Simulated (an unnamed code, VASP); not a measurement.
**Two plane-wave programs on Zn36H6C3O37**

```
Zn O C H
1.0
     9.75000    0.00000    0.00000
     0.00000   10.41400    0.00000
     0.00000    0.00000   22.06736
Zn O C H
36 37 3 6
Direct
  0.16667 0.00000 0.11329
  0.00000 0.25000 0.15580
  0.99962 0.00149 0.24289
  0.16615 0.25270 0.28165
  0.16733 0.00025 0.37397
  0.00042 0.27223 0.39777
  0.16667 0.50000 0.11329
  0.00000 0.75000 0.15580
  0.99914 0.50370 0.24267
  0.16955 0.75362 0.28422
  0.16770 0.50456 0.37172
  0.00115 0.77130 0.39713
  0.50000 0.00000 0.11329
  0.33333 0.25000 0.15580
  0.33343 0.00201 0.24282
  0.50044 0.25349 0.28205
  0.49929 0.99986 0.37402
  0.33330 0.26810 0.39664
  0.50000 0.50000 0.11329
  0.33333 0.75000 0.15580
  0.33433 0.50253 0.24268
  0.49804 0.75363 0.28340
  0.49872 0.50576 0.37515
  0.33488 0.76736 0.41252
  0.83333 0.00000 0.11329
  0.66667 0.25000 0.15580
  0.66700 0.00196 0.24288
  0.83326 0.25396 0.28231
  0.83310 0.00284 0.37485
  0.66572 0.27219 0.39808
  0.83333 0.50000 0.11329
  0.66667 0.75000 0.15580
  0.66645 0.50291 0.24323
  0.83305 0.75324 0.28231
  0.83287 0.50301 0.37565
  0.66450 0.77051 0.39825
  0.16667 0.18850 0.11329
  0.00000 0.43850 0.15580
  0.99920 0.19145 0.24264
  0.16642 0.44295 0.28416
  0.16522 0.19168 0.36940
  0.00245 0.44798 0.41434
  0.16667 0.68850 0.11329
  0.00000 0.93850 0.15580
  0.00145 0.69291 0.24343
  0.16653 0.94361 0.28445
  0.17043 0.69430 0.37158
  0.99996 0.94675 0.41364
  0.50000 0.18850 0.11329
  0.33333 0.43850 0.15580
  0.33353 0.19191 0.24273
  0.50000 0.44335 0.28564
  0.50103 0.19133 0.36968
  0.33133 0.44347 0.41332
  0.50000 0.68850 0.11329
  0.33333 0.93850 0.15580
  0.33312 0.69143 0.24242
  0.50024 0.94377 0.28434
  0.49753 0.69459 0.36965
  0.33304 0.94856 0.41310
  0.83333 0.18850 0.11329
  0.66667 0.43850 0.15580
  0.66713 0.19186 0.24272
  0.83347 0.44399 0.28579
  0.83321 0.19367 0.37045
  0.66534 0.44738 0.41501
  0.83333 0.68850 0.11329
  0.66667 0.93850 0.15580
  0.66598 0.69218 0.24292
  0.83327 0.94337 0.28520
  0.83310 0.69261 0.37055
  0.66671 0.94658 0.41357
  0.38054 0.67323 0.49201
  0.31520 0.58891 0.51928
  0.16255 0.59280 0.52472
  0.39196 0.48416 0.55112
  0.12961 0.55991 0.56970
  0.11538 0.52684 0.49125
  0.12431 0.69024 0.51632
  0.49393 0.47248 0.53110
  0.40250 0.51072 0.59926
  0.33444 0.39377 0.54934
```

Alike in both runs: task single point; functional PBEsol; k mesh 1 × 1 × 1; occupations gaussian, width 0.03 eV; no spin polarisation.

|  | VASP | unnamed code |
| --- | --- | --- |
| version | VASP 6.6.1 | unnamed code |
| potentials or method | VASP PAW PBE potentials, release 64 (Zn, O, C, H) | scalar-relativistic, plane waves, PAW |
| plane-wave cutoff (eV) | 520 | 420 |
| valence electrons in the cell | 672 | 672 |

|  | VASP | unnamed code | unnamed code less VASP |
| --- | --- | --- | --- |
| rms of the force components (eV/Å) | 0.365 | 0.373 | +0.0085 |

VASP's potentials were made for PBE, not for PBEsol. With one functional, cell and mesh, what is left measures potentials, basis and numerics.

The k mesh is coarse, so the values compare programs but aren't converged.

Time and hardware:

|  | VASP | unnamed code |
| --- | --- | --- |
| wall time | not given | 7.4 s |
| run on | 4 cores (one MPI rank each) | 8 threads |
| processor | AMD EPYC 7R43 (Zen 3) | Intel Xeon 6975P-C (Granite Rapids) |
| launch command | `mpirun -np 4 vasp_gam > vasp.out` | `dft run input.yaml --threads 8 --pin off --max-ram 15360MiB --backend cpu --events-out ev --progress --plain --runs-dir out` |

Each time is that of a single run on a shared host, so it is rough. A run may also have computed things that aren't shown. The unnamed code was a development build.
